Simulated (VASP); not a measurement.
Sc3B2N:

```
Sc B N
1.0
     5.21774    0.00000    0.00000
    -2.60887    4.51870    0.00000
     0.00000    0.00000    3.03381
Sc B N
3 2 1
Direct
  0.50000 0.00000 0.50000
  0.00000 0.50000 0.50000
  0.50000 0.50000 0.50000
  0.33333 0.66667 0.00000
  0.66667 0.33333 0.00000
  0.00000 0.00000 0.00000
```

The cell was generated, and may not be a known phase.

- Program: VASP 6.6.1
- Task: relaxation of cell and atoms
- Functional: PBE
- Potentials or basis: VASP PAW PBE potentials, release 64 (Sc_sv, B, N)
- Cutoff: 600 eV
- k mesh: 3 × 3 × 4
- Occupations: gaussian, width 0.15 eV
- Spin: no spin polarisation

At the start: pressure 49.8 GPa; volume 11.92 Å³/atom.

How do energy, volume and symmetry change on relaxing?

Over 6 steps the energy falls by 689.9 meV/atom and the volume is 17.46 Å³/atom (+46.5 %); space group P6/mmm (No. 191, to 0.1 Å) before and after.

Step by step:
```
step  energy change (eV)  largest force (eV/Å)  pressure (GPa)  volume (Å³)
   1              0.0000                0.0000           49.84        71.53
   2             -3.3248                0.0000           -8.90       117.19
   3             -3.7649                0.0000            0.09       101.91
   4             -3.7653                0.0000           -0.44       102.60
   5             -4.0685                0.0000           -0.59       103.75
   6             -4.1393                0.0000           -0.17       104.77
```

Final structure:
```
Sc B N
1.0
     6.26326    0.00000    0.00000
    -3.13163    5.42414    0.00000
     0.00000    0.00000    3.08380
Sc B N
3 2 1
Direct
  0.50000 0.00000 0.50000
  0.00000 0.50000 0.50000
  0.50000 0.50000 0.50000
  0.33333 0.66667 0.00000
  0.66667 0.33333 0.00000
  0.00000 0.00000 0.00000
```

Caveat: the k points lie up to 0.51 Å⁻¹ apart in the final cell, too coarse for converged energies and pressures of a metal; the volume moved by over 15 % at a fixed basis, so the end points are rough.

Timing: the PBE cell relaxation behind this (6 atoms in its input) needed 3.9 min on one MPI rank of Intel Xeon 8481C. The command was `mpirun -np 1 vasp_std > vasp.out`. The host was shared with other jobs.
